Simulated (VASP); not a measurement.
# TiO2 in VASP: further runs, part 2 of 2

VASP 6.6.1.

## Step 3: Single point, PBE+D3(BJ)

INCAR

```
SYSTEM = TiO2
PREC     = Accurate       ! precision mode
ENCUT    = 520            ! plane-wave cutoff, eV
EDIFF    = 1E-6           ! SCF threshold, eV
ISMEAR   = 0              ! smearing method
SIGMA    = 0.02           ! smearing width, eV
LREAL    = .FALSE.        ! projectors in reciprocal space
LASPH    = .TRUE.         ! aspherical terms in the spheres
NELM     = 120            ! most SCF steps
ALGO     = Normal         ! electronic algorithm
ISIF     = 2              ! what is computed and relaxed
LWAVE    = .FALSE.        ! write WAVECAR
LCHARG   = .FALSE.        ! write CHGCAR
LDIPOL   = .TRUE.       
IDIPOL   = 3            
DIPOL    = 0.5 0.5 0.500
GGA      = PE             ! functional
IVDW     = 12             ! dispersion correction
NBANDS   = 19             ! bands
GGA_COMPAT= .FALSE.      
NELMDL   = -8
```

KPOINTS

```
regular mesh
0
G
  12 12 1
  0 0 0
```

POSCAR

```
TiO2
1.0
    2.6980000000      0.0000000000      0.0000000000
   -1.3490000000      2.3365365394      0.0000000000
    0.0000000000      0.0000000000     32.0000000000
Ti O
1 2
Direct
    0.0000000000      0.0000000000      0.5000000000
    0.3333333333      0.6666666667      0.5333906250
    0.3333333333      0.6666666667      0.4666093750
```

Potentials or basis: VASP PAW PBE potentials, release 64 (Ti_sv, O).

Launch:

```bash
cat potpaw_PBE.64/Ti_sv/POTCAR potpaw_PBE.64/O/POTCAR > POTCAR
mpirun -np 1 vasp_std > vasp.out
```

It took 2.4 min on 1 thread of Intel Xeon 8481C, shared host; peak memory 0.31 GiB.

It converged, with:

* Free energy: -24.7887 eV
* Largest force: 3.448 eV/Å
* Band gap on the k mesh: 1.36 eV (least direct gap 1.56 eV)
* Dispersion energy per atom: -0.165 eV

Forces in eV/Å, atoms in the order of the input:
```
Ti   0.000  0.000  0.000
O    0.000  0.000  3.448
O    0.000  0.000 -3.448
```

Levels at points of the mesh, in eV from the valence-band top:
```
           k point  band 9  band 10  band 11  band 12  band 13  band 14  band 15  band 16
(0.00, 0.00, 0.00)   -3.40    -1.80    -1.80    -0.46     3.76     5.22     5.22     5.28
(0.50, 0.00, 0.00)   -3.51    -3.37    -1.57    -0.26     2.04     4.97     4.98     6.38
```

## Step 4: Single point, PBE+D3(BJ)

This run uses another cell than the first one.

INCAR

```
  PREC = Accurate
  ENCUT = 520
  EDIFF = 1E-6
  ISMEAR = 0
  SIGMA = 0.02
  LREAL = False
  LASPH = True
  NELM = 120
  ALGO = Normal
  ISIF = 2
  LWAVE = False
  LCHARG = False
  LDIPOL = True
  IDIPOL = 3
  DIPOL = 0.5 0.5 0.500
  GGA = PE
  IVDW = 12
  NBANDS = 19
  GGA_COMPAT = False
  NELMDL = -8
```

KPOINTS

```
regular mesh
0
Gamma
  12 12 1
```

POSCAR

```
TiO2
1.0
    2.8120000000      0.0000000000      0.0000000000
   -1.4060000000      2.4352634354      0.0000000000
    0.0000000000      0.0000000000     32.0000000000
Ti O
1 2
Direct
    0.0000000000      0.0000000000      0.5000000000
    0.3333333333      0.6666666667      0.5361406250
    0.3333333333      0.6666666667      0.4638593750
```

Potentials or basis: VASP PAW PBE potentials, release 64 (Ti_sv, O).

Launch:

```bash
cat potpaw_PBE.64/Ti_sv/POTCAR potpaw_PBE.64/O/POTCAR > POTCAR
mpirun -np 1 vasp_std > vasp.out
```

OUTCAR:

```text
PREC = Accurate
   ENCUT = 520
   EDIFF = 1E-6
   ISMEAR = 0
   LREAL = False
   LASPH = True
   NELM = 120
   ISIF = 2
   GGA = PE
   IVDW = 12
   NELMDL = -8
 IVDW          = 12

 ion  position               nearest neighbor table
   1  0.000  0.000  0.500-   2 1.99   3 1.99   2 1.99   3 1.99   2 1.99   3 1.99
   2  0.333  0.667  0.536-   1 1.99   1 1.99   1 1.99
   3  0.333  0.667  0.464-   1 1.99   1 1.99   1 1.99

  LATTYP: Found a hexagonal cell.
 ALAT       =     2.8120000000
 C/A-ratio  =    11.3798008535

  Lattice vectors:

 A1 = (   2.8120000000,   0.0000000000,   0.0000000000)
[... 613 lines left out ...]
  --------------------------------------------------------------------------------------
  -------------------------------------------------------------------------------------
  Total       2.24164     2.24164    -1.28178     0.00000    -0.00000     0.00000
  in kB      16.38947    16.38947    -9.37162     0.00000    -0.00000     0.00000
  external pressure =        7.80 kB  Pullay stress =        0.00 kB

 VOLUME and BASIS-vectors are now :
 -----------------------------------------------------------------------------
  energy-cutoff  :      520.00
  volume of cell :      219.13
      direct lattice vectors                 reciprocal lattice vectors
     2.812000000  0.000000000  0.000000000     0.355618777  0.205316596  0.000000000
    -1.406000000  2.435263435  0.000000000     0.000000000  0.410633193  0.000000000
     0.000000000  0.000000000 32.000000000     0.000000000  0.000000000  0.031250000

 POSITION                                       TOTAL-FORCE (eV/Angst)
 -----------------------------------------------------------------------------------
      0.00000      0.00000     16.00000         0.000000      0.000000      0.000000
     -0.00000      1.62351     17.15650        -0.000000     -0.000000     -0.531893
     -0.00000      1.62351     14.84350        -0.000000      0.000000      0.531893
 -----------------------------------------------------------------------------------
    total drift:                                0.000001     -0.000000     -0.000000

  FREE ENERGIE OF THE ION-ELECTRON SYSTEM (eV)
  ---------------------------------------------------
  free  energy   TOTEN  =       -25.5016209828 eV

  energy  without entropy=      -25.5016209828  energy(sigma->0) =      -25.50162098

 vacuum level on the upper side and lower side of the slab         1.857         1.857
```

stdout:

```text
POSCAR found type information on POSCAR TiO
 POSCAR found :  2 types and       3 ions
 scaLAPACK will be used
 LDA part: xc-table for (Slater+PW92), standard interpolation
 POSCAR, INCAR and KPOINTS ok, starting setup
 FFT: planning ... GRIDC
 FFT: planning ... GRID_SOFT
 FFT: planning ... GRID
 WAVECAR not read
 entering main loop
```

It used 140 s of CPU time on 1 thread of Intel Xeon 8481C, with other jobs on the host.

What came out:

| Property | Result |
| --- | --- |
| Free energy | -25.5016 eV |
| Largest force | 0.532 eV/Å |
| Band gap on the k mesh | 1.40 eV (least direct gap 1.53 eV) |
| Dispersion energy per atom | -0.150 eV |

Forces in eV/Å, atoms in the order of the input:
```
Ti   0.000  0.000  0.000
O    0.000  0.000 -0.532
O    0.000  0.000  0.532
```

## Step 5: Summary

```csv
cell,gap on the mesh (eV),largest force (eV/Å)
"a = 2.698, b = 2.698, c = 32.000 Å, angles 90.0, 90.0, 120.0°, 3 atoms, atomic positions A",1.55,0.74
"a = 2.698, b = 2.698, c = 32.000 Å, angles 90.0, 90.0, 120.0°, 3 atoms, atomic positions B",1.36,3.45
"a = 2.812, b = 2.812, c = 32.000 Å, angles 90.0, 90.0, 120.0°, 3 atoms, atomic positions C",1.40,0.53
```

Alike in all rows: task single point; level PBE+D3(BJ); potentials or basis VASP PAW PBE potentials, release 64 (Ti_sv, O); no spin polarisation; k mesh 12 × 12 × 1; cutoff (eV) 520; smearing gaussian 0.02 eV.

Total energies depend on the potentials used, so only differences within one code and one set of settings carry meaning.
